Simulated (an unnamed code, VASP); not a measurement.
PPt: VASP beside the unnamed code

```xyz
2
Lattice="0.0000 2.6513 2.6513 2.6513 0.0000 2.6513 2.6513 2.6513 0.0000" Properties=species:S:1:pos:R:3 pbc="T T T"
Pt    0.0000    0.0000    0.0000
P     1.3256    1.4056    1.3256
```

Alike in both runs: task single point; functional PBEsol; k mesh 12 × 12 × 12; occupations gaussian, width 0.05 eV; no spin polarisation.

|  | VASP | unnamed code |
| --- | --- | --- |
| version | VASP 6.6.1 | unnamed code |
| potentials or method | VASP PAW PBE potentials, release 64 (Pt, P), cutoff 520 eV | scalar-relativistic, plane waves, PAW |
| valence electrons in the cell | 15 | 23 |

|  | VASP | unnamed code | unnamed code less VASP |
| --- | --- | --- | --- |
| gap on the k mesh at the Fermi level (eV) | none | none | - |
| pressure (GPa) | 0.5 | 0.4 | -0.01 |
| traceless stress, the component that is largest in VASP (GPa) | -4.68 | -4.60 | +0.081 |
| rms of the force components (eV/Å) | 0.536 | 0.529 | -0.0066 |

VASP's potentials were made for PBE, not for PBEsol. Atom by atom the forces differ by 0.007 eV/Å (rms over components). A gap of «none» marks a metal or a gap that the smearing closes. The functional is the same, so the differences come from potentials, cutoffs and numerics. VASP's potentials hold 15 valence electrons a cell and the unnamed code's 23, so a difference there can come from the potentials and not from the codes.

Neither program's run includes spin-orbit coupling.

Cost of the runs:

|  | VASP | unnamed code |
| --- | --- | --- |
| wall time | not given | 4.8 s |
| run on | 1 core | 4 threads |
| processor | Intel Xeon 8259CL | not recorded |
| launch command | `mpirun -np 1 vasp_std > vasp.out` | `dft run input.yaml --threads 4 --pin off --max-ram 4096MiB --backend cpu --events-out ev --progress --plain --runs-dir out` |

Each run was timed once on a host shared with other jobs, which can slow it. A time includes anything else that the run computed. The unnamed code was a development build. These times show the scale of the cost.
